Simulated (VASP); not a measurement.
# W2SeS3 (an interface model) in VASP: single point with PBEsol+D4

Aim: the single point of W2SeS3 (an interface model) with PBEsol+D4.

Program: VASP 6.6.1. These are calculated values, not measurements. Logs are shortened: lines on timing, memory, paths and dates and some standing lists are left out, and cuts for length are marked.

### 1 The cell of the first run

The cell holds layers of an interface, 6 atoms: a = 3.160 Å, b = 3.160 Å, c = 24.540 Å, α = 90.00°, β = 90.00°, γ = 120.00°.

### 2 Single point, PBEsol+D4

File INCAR:

```
SYSTEM = W2SeS3
ALGO = Normal
DIPOL = 0.5 0.5 0.499
EDIFF = 1E-6
ENCUT = 400
GGA = PS
GGA_COMPAT = .False.
IDIPOL = 3
ISIF = 2
ISMEAR = 0
IVDW = 13
LASPH = .True.
LCHARG = .False.
LDIPOL = .True.
LREAL = .False.
LWAVE = .False.
NBANDS = 35
NELM = 120
NELMDL = -8
PREC = Accurate
SIGMA = 0.04
```

File KPOINTS:

```
k-points
0
Gamma
  12 12 1
  0 0 0
```

File POSCAR:

```
W2SeS3
1.0
    3.1601063267      0.0000000000      0.0000000000
   -1.5800531634      2.7367323575      0.0000000000
    0.0000000000      0.0000000000     24.5400000000
S W Se
3 2 1
Direct
    0.6666666667      0.3333333333      0.3127442064
    0.6666666667      0.3333333333      0.4398242779
    0.3333333333      0.6666666667      0.5561006623
    0.3333333333      0.6666666667      0.3762788747
    0.6666666667      0.3333333333      0.6191937380
    0.3333333333      0.6666666667      0.6893382733
```

Potentials or basis: VASP PAW PBE potentials, release 64 (S, W_sv, Se).

The run is started by

```
cat potpaw_PBE.64/S/POTCAR potpaw_PBE.64/W_sv/POTCAR potpaw_PBE.64/Se/POTCAR > POTCAR
mpirun -np 1 vasp_std > vasp.out
```

OUTCAR:

```text
SYSTEM = W2SeS3
   EDIFF = 1E-6
   ENCUT = 400
   GGA = PS
   ISIF = 2
   ISMEAR = 0
   IVDW = 13
   LASPH = .True.
   LREAL = .False.
   NELM = 120
   NELMDL = -8
   PREC = Accurate

 ion  position               nearest neighbor table
   1  0.667  0.333  0.313-   4 2.40   4 2.40   4 2.40
   2  0.667  0.333  0.440-   4 2.40   4 2.40   4 2.40
   3  0.333  0.667  0.556-   5 2.39   5 2.39   5 2.39
   4  0.333  0.667  0.376-   1 2.40   1 2.40   1 2.40   2 2.40   2 2.40   2 2.40
   5  0.667  0.333  0.619-   3 2.39   3 2.39   3 2.39   6 2.51   6 2.51   6 2.51
   6  0.333  0.667  0.689-   5 2.51   5 2.51   5 2.51

  LATTYP: Found a hexagonal cell.
 ALAT       =     3.1601063267
 C/A-ratio  =     7.7655614916

  Lattice vectors:

 A1 = (   3.1601063267,   0.0000000000,   0.0000000000)
 A2 = (  -1.5800531634,   2.7367323575,   0.0000000000)
 A3 = (   0.0000000000,   0.0000000000,  24.5400000000)

Analysis of symmetry for initial positions (statically):
=====================================================================
 Subroutine PRICEL returns:
 Original cell was already a primitive cell.

 Routine SETGRP: Setting up the symmetry group for a
 hexagonal supercell.

 Subroutine GETGRP returns: Found  6 space group operations
 (whereof  6 operations were pure point group operations)
 out of a pool of 24 trial point group operations.

The static configuration has the point symmetry C_3v.

Analysis of symmetry for dynamics (positions and initial velocities):
=====================================================================
 Subroutine PRICEL returns:
 Original cell was already a primitive cell.

 Routine SETGRP: Setting up the symmetry group for a
 hexagonal supercell.

 Subroutine GETGRP returns: Found  6 space group operations
 (whereof  6 operations were pure point group operations)
 out of a pool of 24 trial point group operations.

The dynamic configuration has the point symmetry C_3v.

 Subroutine INISYM returns: Found  6 space group operations
 (whereof  6 operations are pure point group operations),
 and found     1 'primitive' translations

----------------------------------------------------------------------------------------

                                     Primitive cell

  volume of cell :     212.2309

  direct lattice vectors                    reciprocal lattice vectors
     3.160106327  0.000000000  0.000000000     0.316445049  0.182699634  0.000000000
    -1.580053163  2.736732358  0.000000000     0.000000000  0.365399268  0.000000000
     0.000000000  0.000000000 24.540000000     0.000000000  0.000000000  0.040749796

  length of vectors
     3.160106327  3.160106327 24.540000000     0.365399268  0.365399268  0.040749796

  position of ions in fractional coordinates (direct lattice)
     0.666666667  0.333333333  0.312744206
     0.666666667  0.333333333  0.439824278
     0.333333333  0.666666667  0.556100662
     0.333333333  0.666666667  0.376278875
     0.666666667  0.333333333  0.619193738
     0.333333333  0.666666667  0.689338273

  ion indices of the primitive-cell ions
   primitive index   ion index
                 1           1
                 2           2
                 3           3
                 4           4
                 5           5
                 6           6

----------------------------------------------------------------------------------------

 KPOINTS: k-points

Automatic generation of k-mesh.
 Grid dimensions read from file:
 generate k-points for:   12   12    1

 Generating k-lattice:

  Cartesian coordinates                     Fractional coordinates (reciprocal lattice)
     0.026370421  0.015224969  0.000000000     0.083333333  0.000000000  0.000000000
     0.000000000  0.030449939  0.000000000     0.000000000  0.083333333  0.000000000
     0.000000000  0.000000000  0.040749796     0.000000000  0.000000000  1.000000000

  Length of vectors
     0.030449939  0.030449939  0.040749796

  Shift w.r.t. Gamma in fractional coordinates (k-lattice)
     0.000000000  0.000000000  0.000000000

 Subroutine IBZKPT returns following result:
 ===========================================

 Found     19 irreducible k-points:

 Following reciprocal coordinates:
            Coordinates               Weight
  0.000000  0.000000  0.000000      1.000000
  0.083333  0.000000  0.000000      6.000000
  0.166667  0.000000  0.000000      6.000000
  0.250000 -0.000000  0.000000      6.000000
  0.333333  0.000000  0.000000      6.000000
  0.416667  0.000000  0.000000      6.000000
[... 11 lines left out ...]
  0.333333  0.250000  0.000000     12.000000
  0.333333  0.333333  0.000000      2.000000
   k-points           NKPTS =     19   k-points in BZ     NKDIM =     19   number of bands    NBANDS=     35
   number of dos      NEDOS =    301   number of ions     NIONS =      6
   total plane-waves  NPLWV =  92160
   dimension x,y,z NGX =    24 NGY =   24 NGZ =  160
   dimension x,y,z NGXF=    48 NGYF=   48 NGZF=  320
   ions per type =               3   2   1
   NGX,Y,Z   is equivalent  to a cutoff of  12.63, 12.63, 10.84 a.u.
   NGXF,Y,Z  is equivalent  to a cutoff of  25.25, 25.25, 21.68 a.u.
 SYSTEM =  W2SeS3
   PREC   = accura    normal or accurate (medium, high low for compatibility)
   ISTART =      0    job   : 0-new  1-cont  2-samecut
   ICHARG =      2    charge: 1-file 2-atom 10-const
   ISPIN  =      1    spin polarized calculation?
   LNONCOLLINEAR =      F non collinear calculations
   LSORBIT =      F    spin-orbit coupling
   LASPH  =      T    aspherical Exc in radial PAW
   ENCUT  =  400.0 eV  29.40 Ry    5.42 a.u.   5.15  5.15 40.02*2*pi/ulx,y,z
   NELM   =    120;   NELMIN=  2; NELMDL= -8     # of ELM steps
   EDIFF  = 0.1E-05   stopping-criterion for ELM
   LREAL  =      F    real-space projection
   EDIFFG = 0.1E-04   stopping-criterion for IOM
   NSW    =      0    number of steps for IOM
   IBRION =     -1    ionic relax: 0-MD 1-quasi-New 2-CG
   NFREE  =      0    steps in history (QN), initial steepest desc. (CG)
   ISIF   =      2    stress and relaxation
   ISYM   =      2    0-nonsym 1-usesym 2-fastsym
   POTIM  = 0.5000    time-step for ionic-motion
   TEBEG  =    0.0;   TEEND  =   0.0 temperature during run
   PSTRESS=    0.0 pullay stress
   NELECT =      52.0000    total number of electrons
   NUPDOWN=      -1.0000    fix difference up-down
   EMIN   =  10.00;   EMAX   =-10.00  energy-range for DOS
   EFERMI =   0.00;   METHOD = LEGACY
   ISMEAR =     0;   SIGMA  =   0.04  broadening in eV -4-tet -1-fermi 0-gaus
   EFERMI_NEDOS =   21; number of points for ismear=-14 and -15
   IALGO  =     38    algorithm
   IMIX   =      4    mixing-type and parameters
     AMIX     =   0.40;   BMIX     =  1.00
     AMIX_MAG =   1.60;   BMIX_MAG =  1.00
  volume/ion in A,a.u.               =      35.37       238.70
  Fermi-wavevector in a.u.,A,eV,Ry     =   1.024408  1.935851 14.278122  1.049412
  Thomas-Fermi vector in A             =   2.158194
   LORBIT       =      0    0 simple, 1 ext, 2 COOP (PROOUT), +10 PAW based schemes
   GGA     = PS    functional components
   LHFCALC =     F    Hartree Fock is set to
   AEXX    =    0.0000 exact exchange contribution
   IVDW    =    13    specifies the selected vdW correction
   LEPSILON=     F    determine dielectric tensor
   LRPA    =     F    only Hartree local field effects (RPA)
 non-spin polarized calculation
 Gauss-broadening in eV      SIGMA  =   0.04
  energy-cutoff  :      400.00
  volume of cell :      212.23
 maximum number of plane-waves:      3877
 NGX is ok and might be reduce to    24
   NGX = 11   NGY = 11   NGZ = 81

 dipolmoment           0.000000      0.000000      0.000031 electrons x Angstroem

 number of electron      51.9999996 magnetization

 dipolmoment           0.000000      0.000000     -0.032958 electrons x Angstroem

 Free energy of the ion-electron system (eV)
  ---------------------------------------------------
  ext. energy  EPLUGINS =         0.00000000
  ---------------------------------------------------
  free energy    TOTEN  =       -49.44375750 eV

  energy without entropy =      -49.44375750  energy(sigma->0) =      -49.44375750

 E-fermi :   1.4994     XC(G=0):  -6.0520

 val. band max:        1.3130446956   @ k =   0.0000   0.0000   0.0000
 cond. band min:       2.4096620317   @ k =   0.1667   0.1667   0.0000
 fundamental gap:      1.0966173361
 Fermi energy:         1.4994197605

 k-point     1 :       0.0000    0.0000    0.0000
  band No.  band energies     occupation
      1     -73.1443      2.00000
      2     -73.0697      2.00000
      3     -37.4115      2.00000
      4     -37.3821      2.00000
      5     -37.2357      2.00000
      6     -37.2357      2.00000
[... 27 lines left out ...]
     34       4.2093      0.00000
     35       5.3418      0.00000

 k-point     2 :       0.0833    0.0000    0.0000
  band No.  band energies     occupation
      1     -73.1430      2.00000
      2     -73.0684      2.00000
      3     -37.4069      2.00000
      4     -37.3774      2.00000
      5     -37.2607      2.00000
      6     -37.2415      2.00000
[... 27 lines left out ...]
     34       4.2246      0.00000
     35       5.5578      0.00000

 k-point     3 :       0.1667    0.0000    0.0000
  band No.  band energies     occupation
      1     -73.1396      2.00000
      2     -73.0650      2.00000
      3     -37.3946      2.00000
      4     -37.3648      2.00000
      5     -37.3285      2.00000
      6     -37.2573      2.00000
[... 27 lines left out ...]
     34       4.6441      0.00000
     35       6.0008      0.00000
[... 533 lines left out ...]
 k-point    18 :       0.3333    0.2500    0.0000
  band No.  band energies     occupation
      1     -73.1238      2.00000
      2     -73.0492      2.00000
      3     -37.5361      2.00000
      4     -37.4510      2.00000
      5     -37.4269      2.00000
      6     -37.3432      2.00000
[... 27 lines left out ...]
     34       6.2161      0.00000
     35       6.9911      0.00000

 k-point    19 :       0.3333    0.3333    0.0000
  band No.  band energies     occupation
      1     -73.1232      2.00000
      2     -73.0485      2.00000
      3     -37.5075      2.00000
      4     -37.4707      2.00000
      5     -37.4219      2.00000
      6     -37.3874      2.00000
[... 27 lines left out ...]
     34       6.3663      0.00000
     35       7.1400      0.00000

------------------------ aborting loop because EDIFF is reached ----------------------------------------

 vacuum level on the upper side and lower side of the slab       (xc-potential included)        -0.521         0.125

  DFT-D4 for vdW energy calculation

  Edisp (eV):   -1.35654

  FORCE on cell =-STRESS in cart. coord.  units (eV):
  Direction    XX          YY          ZZ          XY          YZ          ZX
  --------------------------------------------------------------------------------------
  -------------------------------------------------------------------------------------
  Total      -0.02494    -0.02494     0.17154     0.00000     0.00000     0.00000
  in kB      -0.18824    -0.18824     1.29500     0.00000     0.00000     0.00000
  external pressure =        0.31 kB  Pullay stress =        0.00 kB

 VOLUME and BASIS-vectors are now :
 -----------------------------------------------------------------------------
  energy-cutoff  :      400.00
  volume of cell :      212.23
      direct lattice vectors                 reciprocal lattice vectors
     3.160106327  0.000000000  0.000000000     0.316445049  0.182699634  0.000000000
    -1.580053163  2.736732358  0.000000000     0.000000000  0.365399268  0.000000000
     0.000000000  0.000000000 24.540000000     0.000000000  0.000000000  0.040749796

 POSITION                                       TOTAL-FORCE (eV/Angst)
 -----------------------------------------------------------------------------------
      1.58005      0.91224      7.67474        -0.000000      0.000000     -0.018848
      1.58005      0.91224     10.79329        -0.000000      0.000000      0.014706
     -0.00000      1.82449     13.64671         0.000000      0.000000     -0.018131
     -0.00000      1.82449      9.23388        -0.000000      0.000000     -0.003178
      1.58005      0.91224     15.19501         0.000000     -0.000000     -0.039229
     -0.00000      1.82449     16.91636        -0.000000      0.000000      0.064680
 -----------------------------------------------------------------------------------
    total drift:                                0.000000      0.000000     -0.000228

  FREE ENERGIE OF THE ION-ELECTRON SYSTEM (eV)
  ---------------------------------------------------
  free  energy   TOTEN  =       -50.8002936948 eV

  energy  without entropy=      -50.8002936948  energy(sigma->0) =      -50.80029369

 vacuum level on the upper side and lower side of the slab         5.794         6.403
```

Wall time 2.6 min (1 thread of Intel Xeon (Emerald Rapids), shared host); peak memory 0.34 GiB.

Results:

| Quantity | Value |
| --- | --- |
| Free energy | -50.8003 eV |
| Largest force | 0.065 eV/Å |
| Band gap on the k mesh | 1.10 eV (least direct gap 1.82 eV) |
| Dispersion energy per atom | -0.226 eV |

Forces on the atoms (eV/Å):
```
S    0.000  0.000 -0.019
S    0.000  0.000  0.015
S    0.000  0.000 -0.018
W    0.000  0.000 -0.003
W    0.000  0.000 -0.039
Se   0.000  0.000  0.065
```

Levels at points of the mesh, in eV from the valence-band top:
```
           k point  band 24  band 25  band 26  band 27  band 28  band 29
(0.00, 0.00, 0.00)    -1.65    -0.98     0.00     2.40     2.40     2.52
(0.50, 0.00, 0.00)    -1.62    -1.46    -1.35     2.39     2.46     2.54
```

Caveat: the PAW data sets were made with another functional, which shifts forces and pressure a little; spin-orbit coupling is left out, which moves the levels of the heavy elements.
